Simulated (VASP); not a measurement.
The system is As.

```xyz
4
Lattice="1.8003 -5.4257 0.0000 1.8003 5.4257 0.0000 0.0000 0.0000 4.4096" Properties=species:S:1:pos:R:3 pbc="T T T"
As    1.8003    1.1936    2.4694
As    1.8003   -4.2320    4.1450
As    1.8003   -1.1936    1.9402
As    1.8003    4.2320    0.2646
```

Base run:

* Program: VASP 6.6.1
* Functional: PBE
* Potentials or basis: VASP PAW PBE potentials, release 64 (As_d)
* Cutoff: 510 eV
* k mesh: 8 × 8 × 6
* Occupations: fermi-dirac, width 0.05 eV
* Spin: no spin polarisation

Its results: band gap on the k mesh zero (filled and empty bands touch); pressure 6.4 GPa; largest force 0.439 eV/Å.

Question: The run is repeated on the same cell with these changes: functional from PBE to PBEsol. What comes out?

Answer: Band gap on the k mesh zero (bands 30 and 31 overlap by 0.05 eV); pressure 2.9 GPa; largest force 0.351 eV/Å.

PBEsol binds more tightly than PBE, so the same cell stands under less pressure.

Caveats: the cell stands under pressure (at least some runs); the PAW data sets were made with another functional, which shifts forces and pressure a little (at least some runs).

Wall times with 4 atoms in the input: PBEsol single point, 2 min on one MPI rank of Intel Xeon 6975P-C (Granite Rapids); PBE single point, 3.2 min on one MPI rank of Intel Xeon Platinum 8488C (Sapphire Rapids). Launch command: `mpirun -np 1 vasp_std > vasp.out`. This isn't a like-for-like benchmark. The hosts were shared with other jobs, which can slow a run.
